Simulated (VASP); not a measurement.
# Mo4H (Pm-3m) in VASP: settings compared

Mo4H is run at these levels: PBE, PBE+U; tasks: single point.

All numbers are computed with VASP 6.6.1; they aren't measurements. Logs are shortened: lines on timing, memory, paths and dates and some standing lists are left out, and cuts for length are marked.

## 1. The cell of the first run

Symmetry: Pm-3m, No. 221, cubic system. The conventional cell has a = 4.142 Å, b = 4.142 Å, c = 4.142 Å, α = 90.00°, β = 90.00°, γ = 90.00°. H (site symmetry m-3m) has 6 Mo at 2.07 Å within 2.7 Å. Mo (site symmetry 4/mmm) has 2 H at 2.07 Å within 2.7 Å. Within 3.9 Å of Mo (site symmetry m-3m) lie 12 Mo at 2.93 Å and 8 H at 3.59 Å.

The cell was generated, and may not be a known phase.

## 2. Single point, PBE

INCAR

```
  PREC = Accurate
  ENCUT = 500
  EDIFF = 1E-6
  ISMEAR = 0
  SIGMA = 0.1
  LREAL = F
  LASPH = T
  NELM = 120
  ALGO = Normal
  ISIF = 2
  LWAVE = F
  LCHARG = F
  GGA = PE
  NBANDS = 36
  GGA_COMPAT = F
```

KPOINTS

```
Automatic mesh
0
Gamma
  4 4 4
```

POSCAR

```
Mo4H
1.0
    4.1422735200      0.0000000000      0.0000000000
    0.0000000000      4.1422735200      0.0000000000
    0.0000000000      0.0000000000      4.1422735200
H Mo
1 4
Direct
    0.5000000000      0.5000000000      0.5000000000
    0.0000000000      0.5000000000      0.5000000000
    0.5000000000      0.5000000000      0.0000000000
    0.5000000000      0.0000000000      0.5000000000
    0.0000000000      0.0000000000      0.0000000000
```

Potentials or basis: VASP PAW PBE potentials, release 64 (H, Mo_sv).

On the command line:

```
> cat potpaw_PBE.64/H/POTCAR potpaw_PBE.64/Mo_sv/POTCAR > POTCAR
> mpirun -np 1 vasp_std > vasp.out
```

OUTCAR:

```text
PREC = Accurate
   ENCUT = 500
   EDIFF = 1E-6
   ISMEAR = 0
   LREAL = F
   LASPH = T
   NELM = 120
   ISIF = 2
   GGA = PE

 ion  position               nearest neighbor table
   1  0.500  0.500  0.500-   2 2.07   3 2.07   4 2.07   3 2.07   4 2.07   2 2.07
   2  0.000  0.500  0.500-   1 2.07   1 2.07   4 2.93   5 2.93   3 2.93   5 2.93   4 2.93   5 2.93
                             5 2.93   3 2.93   3 2.93   4 2.93   3 2.93   4 2.93
   3  0.500  0.500  0.000-   1 2.07   1 2.07   4 2.93   5 2.93   2 2.93   2 2.93   4 2.93   4 2.93
                             5 2.93   4 2.93   2 2.93   5 2.93   2 2.93   5 2.93
   4  0.500  0.000  0.500-   1 2.07   1 2.07   3 2.93   5 2.93   3 2.93   5 2.93   2 2.93   2 2.93
                             3 2.93   3 2.93   2 2.93   5 2.93   5 2.93   2 2.93
   5  0.000  0.000  0.000-   2 2.93   3 2.93   4 2.93   2 2.93   4 2.93   2 2.93   3 2.93   2 2.93
                             3 2.93   4 2.93   4 2.93   3 2.93

  LATTYP: Found a simple cubic cell.
 ALAT       =     4.1422735200

  Lattice vectors:

 A1 = (   4.1422735200,   0.0000000000,   0.0000000000)
 A2 = (   0.0000000000,   4.1422735200,   0.0000000000)
 A3 = (   0.0000000000,   0.0000000000,   4.1422735200)

Analysis of symmetry for initial positions (statically):
=====================================================================
 Subroutine PRICEL returns:
 Original cell was already a primitive cell.

 Routine SETGRP: Setting up the symmetry group for a
 simple cubic supercell.

 Subroutine GETGRP returns: Found 48 space group operations
 (whereof 48 operations were pure point group operations)
 out of a pool of 48 trial point group operations.

The static configuration has the point symmetry O_h .

Analysis of symmetry for dynamics (positions and initial velocities):
=====================================================================
 Subroutine PRICEL returns:
 Original cell was already a primitive cell.

 Routine SETGRP: Setting up the symmetry group for a
 simple cubic supercell.

 Subroutine GETGRP returns: Found 48 space group operations
 (whereof 48 operations were pure point group operations)
 out of a pool of 48 trial point group operations.

The dynamic configuration has the point symmetry O_h .

 Subroutine INISYM returns: Found 48 space group operations
 (whereof 48 operations are pure point group operations),
 and found     1 'primitive' translations

----------------------------------------------------------------------------------------

                                     Primitive cell

  volume of cell :      71.0749

  direct lattice vectors                    reciprocal lattice vectors
     4.142273520  0.000000000  0.000000000     0.241413319  0.000000000  0.000000000
     0.000000000  4.142273520  0.000000000     0.000000000  0.241413319  0.000000000
     0.000000000  0.000000000  4.142273520     0.000000000  0.000000000  0.241413319

  length of vectors
     4.142273520  4.142273520  4.142273520     0.241413319  0.241413319  0.241413319

  position of ions in fractional coordinates (direct lattice)
     0.500000000  0.500000000  0.500000000
     0.000000000  0.500000000  0.500000000
     0.500000000  0.500000000  0.000000000
     0.500000000  0.000000000  0.500000000
     0.000000000  0.000000000  0.000000000

  ion indices of the primitive-cell ions
   primitive index   ion index
                 1           1
                 2           2
                 3           3
                 4           4
                 5           5

----------------------------------------------------------------------------------------

 KPOINTS: Automatic mesh

Automatic generation of k-mesh.
 Grid dimensions read from file:
 generate k-points for:    4    4    4

 Generating k-lattice:

  Cartesian coordinates                     Fractional coordinates (reciprocal lattice)
     0.060353330  0.000000000  0.000000000     0.250000000  0.000000000  0.000000000
     0.000000000  0.060353330  0.000000000     0.000000000  0.250000000  0.000000000
     0.000000000  0.000000000  0.060353330     0.000000000  0.000000000  0.250000000

  Length of vectors
     0.060353330  0.060353330  0.060353330

  Shift w.r.t. Gamma in fractional coordinates (k-lattice)
     0.000000000  0.000000000  0.000000000

 Subroutine IBZKPT returns following result:
 ===========================================

 Found     10 irreducible k-points:

 Following reciprocal coordinates:
            Coordinates               Weight
  0.000000  0.000000  0.000000      1.000000
  0.250000  0.000000  0.000000      6.000000
  0.500000  0.000000  0.000000      3.000000
  0.250000  0.250000  0.000000     12.000000
  0.500000  0.250000  0.000000     12.000000
  0.500000  0.500000  0.000000      3.000000
  0.250000  0.250000  0.250000      8.000000
  0.500000  0.250000  0.250000     12.000000
  0.500000  0.500000  0.250000      6.000000
  0.500000  0.500000  0.500000      1.000000
   k-points           NKPTS =     10   k-points in BZ     NKDIM =     10   number of bands    NBANDS=     36
   number of dos      NEDOS =    301   number of ions     NIONS =      5
   total plane-waves  NPLWV =  27000
   dimension x,y,z NGX =    30 NGY =   30 NGZ =   30
   dimension x,y,z NGXF=    60 NGYF=   60 NGZF=   60
   ions per type =               1   4
   NGX,Y,Z   is equivalent  to a cutoff of  12.04, 12.04, 12.04 a.u.
   NGXF,Y,Z  is equivalent  to a cutoff of  24.08, 24.08, 24.08 a.u.
 SYSTEM =  unknown system
   PREC   = accura    normal or accurate (medium, high low for compatibility)
   ISTART =      0    job   : 0-new  1-cont  2-samecut
   ICHARG =      2    charge: 1-file 2-atom 10-const
   ISPIN  =      1    spin polarized calculation?
   LNONCOLLINEAR =      F non collinear calculations
   LSORBIT =      F    spin-orbit coupling
   LASPH  =      T    aspherical Exc in radial PAW
   ENCUT  =  500.0 eV  36.75 Ry    6.06 a.u.   7.55  7.55  7.55*2*pi/ulx,y,z
   NELM   =    120;   NELMIN=  2; NELMDL= -5     # of ELM steps
   EDIFF  = 0.1E-05   stopping-criterion for ELM
   LREAL  =      F    real-space projection
   EDIFFG = 0.1E-04   stopping-criterion for IOM
   NSW    =      0    number of steps for IOM
   IBRION =     -1    ionic relax: 0-MD 1-quasi-New 2-CG
   NFREE  =      0    steps in history (QN), initial steepest desc. (CG)
   ISIF   =      2    stress and relaxation
   ISYM   =      2    0-nonsym 1-usesym 2-fastsym
   POTIM  = 0.5000    time-step for ionic-motion
   TEBEG  =    0.0;   TEEND  =   0.0 temperature during run
   PSTRESS=    0.0 pullay stress
   NELECT =      57.0000    total number of electrons
   NUPDOWN=      -1.0000    fix difference up-down
   EMIN   =  10.00;   EMAX   =-10.00  energy-range for DOS
   EFERMI =   0.00;   METHOD = LEGACY
   ISMEAR =     0;   SIGMA  =   0.10  broadening in eV -4-tet -1-fermi 0-gaus
   EFERMI_NEDOS =   21; number of points for ismear=-14 and -15
   IALGO  =     38    algorithm
   IMIX   =      4    mixing-type and parameters
     AMIX     =   0.40;   BMIX     =  1.00
     AMIX_MAG =   1.60;   BMIX_MAG =  1.00
  volume/ion in A,a.u.               =      14.21        95.93
  Fermi-wavevector in a.u.,A,eV,Ry     =   1.520995  2.874263 31.476053  2.313425
  Thomas-Fermi vector in A             =   2.629770
   LORBIT       =      0    0 simple, 1 ext, 2 COOP (PROOUT), +10 PAW based schemes
   GGA     = PE    functional components
   LHFCALC =     F    Hartree Fock is set to
   AEXX    =    0.0000 exact exchange contribution
   IVDW    =     0    specifies the selected vdW correction
   LEPSILON=     F    determine dielectric tensor
   LRPA    =     F    only Hartree local field effects (RPA)
 non-spin polarized calculation
 Gauss-broadening in eV      SIGMA  =   0.10
  energy-cutoff  :      500.00
  volume of cell :       71.07
 maximum number of plane-waves:      1856
   NGX = 15   NGY = 15   NGZ = 15

 number of electron      56.9999995 magnetization

 Free energy of the ion-electron system (eV)
  ---------------------------------------------------
  ext. energy  EPLUGINS =         0.00000000
  ---------------------------------------------------
  free energy    TOTEN  =       -45.48605035 eV

  energy without entropy =      -45.45385922  energy(sigma->0) =      -45.46995478

 E-fermi :  10.4712     XC(G=0): -12.8162

 val. band max:       10.4309180210   @ k =   0.2500   0.2500   0.0000
 cond. band min:      10.4729143069   @ k =   0.2500   0.2500   0.0000
 fundamental gap:      0.0419962859
 Fermi energy:        10.4711600779

 k-point     1 :       0.0000    0.0000    0.0000
  band No.  band energies     occupation
      1     -50.2787      2.00000
      2     -50.0962      2.00000
      3     -50.0962      2.00000
      4     -50.0397      2.00000
      5     -24.6898      2.00000
      6     -24.6898      2.00000
[... 28 lines left out ...]
     35      14.4131      0.00000
     36      14.4131      0.00000

 k-point     2 :       0.2500    0.0000    0.0000
  band No.  band energies     occupation
      1     -50.2511      2.00000
      2     -50.1180      2.00000
      3     -50.0960      2.00000
      4     -50.0455      2.00000
      5     -24.6150      2.00000
      6     -24.6150      2.00000
[... 28 lines left out ...]
     35      13.3218      0.00000
     36      13.5941      0.00000

 k-point     3 :       0.5000    0.0000    0.0000
  band No.  band energies     occupation
      1     -50.1957      2.00000
      2     -50.1700      2.00000
      3     -50.0958      2.00000
      4     -50.0491      2.00000
      5     -24.4658      2.00000
      6     -24.4658      2.00000
[... 28 lines left out ...]
     35      12.8292      0.00000
     36      13.0516      0.00000
[... 196 lines left out ...]
 k-point     9 :       0.5000    0.5000    0.2500
  band No.  band energies     occupation
      1     -50.1451      2.00000
      2     -50.1450      2.00000
      3     -50.1450      2.00000
      4     -50.0731      2.00000
      5     -24.7717      2.00000
      6     -24.6141      2.00000
[... 28 lines left out ...]
     35      13.1595      0.00000
     36      13.2421      0.00000

 k-point    10 :       0.5000    0.5000    0.5000
  band No.  band energies     occupation
      1     -50.1447      2.00000
      2     -50.1447      2.00000
      3     -50.1447      2.00000
      4     -50.0729      2.00000
      5     -24.8802      2.00000
      6     -24.7095      2.00000
[... 28 lines left out ...]
     35      13.8731      0.00000
     36      13.9414      0.00000

------------------------ aborting loop because EDIFF is reached ----------------------------------------

  FORCE on cell =-STRESS in cart. coord.  units (eV):
  Direction    XX          YY          ZZ          XY          YZ          ZX
  --------------------------------------------------------------------------------------
  -------------------------------------------------------------------------------------
  Total       -6.3728543     -6.3728543     -6.3728543      0.0000000      0.0000000     -0.0000000
  in kB     -143.6574837   -143.6574837   -143.6574837      0.0000000      0.0000000     -0.0000000
  external PRESSURE =    -143.6574837 kB  Pullay stress =       0.0000000 kB

 VOLUME and BASIS-vectors are now :
 -----------------------------------------------------------------------------
  energy-cutoff  :      500.00
  volume of cell :       71.07
      direct lattice vectors                 reciprocal lattice vectors
     4.142273520  0.000000000  0.000000000     0.241413319  0.000000000  0.000000000
     0.000000000  4.142273520  0.000000000     0.000000000  0.241413319  0.000000000
     0.000000000  0.000000000  4.142273520     0.000000000  0.000000000  0.241413319

 POSITION                                       TOTAL-FORCE (eV/Angst)
 -----------------------------------------------------------------------------------
      2.07114      2.07114      2.07114         0.000000      0.000000      0.000000
      0.00000      2.07114      2.07114         0.000000      0.000000      0.000000
      2.07114      2.07114      0.00000         0.000000      0.000000      0.000000
      2.07114      0.00000      2.07114         0.000000      0.000000      0.000000
      0.00000      0.00000      0.00000         0.000000      0.000000      0.000000
 -----------------------------------------------------------------------------------
    total drift:                                0.000000      0.000000     -0.000000

  FREE ENERGIE OF THE ION-ELECTRON SYSTEM (eV)
  ---------------------------------------------------
  free  energy   TOTEN  =       -45.4860503471 eV

  energy  without entropy=      -45.4538592157  energy(sigma->0) =      -45.46995478
```

Run time: 21 s. Hardware: 1 thread of Intel Xeon (Emerald Rapids), shared host; peak memory 0.17 GiB.

What came out:

| Item | Value |
| --- | --- |
| Free energy | -45.4861 eV |
| Pressure | -14.4 GPa |
| Band gap on the k mesh | zero (an odd number of electrons rules out a gap without spin polarisation) |

Caveat: the k points lie up to 0.38 Å⁻¹ apart, too coarse for converged energies and pressures of a metal.

## 3. Single point, PBE+U

This run uses another cell than the first one, of 13.19 Å³/atom.

INCAR

```
PREC     = Accurate       # precision mode
ENCUT    = 500            # plane-wave cutoff, eV
EDIFF    = 1E-6           # SCF threshold, eV
ISMEAR   = 0              # smearing method
SIGMA    = 0.1            # smearing width, eV
LREAL    = False          # projectors in reciprocal space
LASPH    = True           # aspherical terms in the spheres
NELM     = 200            # most SCF steps
ALGO     = Normal         # electronic algorithm
ISIF     = 2              # what is computed and relaxed
LWAVE    = False          # write WAVECAR
LCHARG   = False          # write CHGCAR
LMAXMIX  = 4              # l up to which the mixer works
LDAU     = True           # DFT+U
LDAUTYPE = 2            
LDAUL    = -1 2           # shell
LDAUU    = 0 3            # U, eV
LDAUJ    = 0 0          
LDAUPRINT= 1            
GGA      = PE             # functional
NBANDS   = 36             # bands
GGA_COMPAT= False
```

KPOINTS

```
regular mesh
0
Gamma
  10 10 10
```

Edit POSCAR of step 2 so:

```diff
@@ -2,5 +2,5 @@
 1.0
-    4.1422735200      0.0000000000      0.0000000000
-    0.0000000000      4.1422735200      0.0000000000
-    0.0000000000      0.0000000000      4.1422735200
+    4.0406460038      0.0000000000      0.0000000000
+    0.0000000000      4.0406460038      0.0000000000
+    0.0000000000      0.0000000000      4.0406460038
 H Mo
```

Potentials or basis: VASP PAW PBE potentials, release 64 (H, Mo_sv).

On the command line:

```
> cat potpaw_PBE.64/H/POTCAR potpaw_PBE.64/Mo_sv/POTCAR > POTCAR
> mpirun -np 1 vasp_std > vasp.out
```

Wall time 79 s (1 thread of Intel Xeon (Emerald Rapids), shared host); peak memory 0.23 GiB.

It converged, with:

```
Free energy            : -31.6586 eV
Pressure               : 5.7 GPa
Band gap on the k mesh : zero (an odd number of electrons rules out a gap without spin polarisation)
```

Levels at points of the mesh, in eV from the Fermi level:
```csv
k point,band 26,band 27,band 28,band 29,band 30,band 31
"(0.00, 0.00, 0.00)",-0.91,2.03,2.03,3.29,3.29,3.29
"(0.50, 0.00, 0.00)",-2.02,-0.39,0.16,0.91,0.91,0.95
"(0.50, 0.50, 0.00)",-1.66,-1.66,-1.50,0.37,0.37,0.78
"(0.50, 0.50, 0.50)",-0.85,-0.85,-0.72,-0.72,1.19,1.19
```

Eigenvalues of the final occupation matrices:
```csv
site,spin,trace,eigenvalues
site 2 d,1,1.97,0.30 0.31 0.44 0.46 0.46
site 2 d,2,1.97,0.30 0.31 0.44 0.46 0.46
site 3 d,1,1.97,0.30 0.31 0.44 0.46 0.46
site 3 d,2,1.97,0.30 0.31 0.44 0.46 0.46
site 4 d,1,1.97,0.30 0.31 0.44 0.46 0.46
site 4 d,2,1.97,0.30 0.31 0.44 0.46 0.46
site 5 d,1,1.93,0.29 0.29 0.45 0.45 0.45
site 5 d,2,1.93,0.29 0.29 0.45 0.45 0.45
```

Caveat: the cell stands under pressure; U without spin polarisation on a metal has little footing; the U is typed as a test and isn't derived for this compound.

The gap in the log of VASP goes by the Fermi energy; the results here count the filled bands.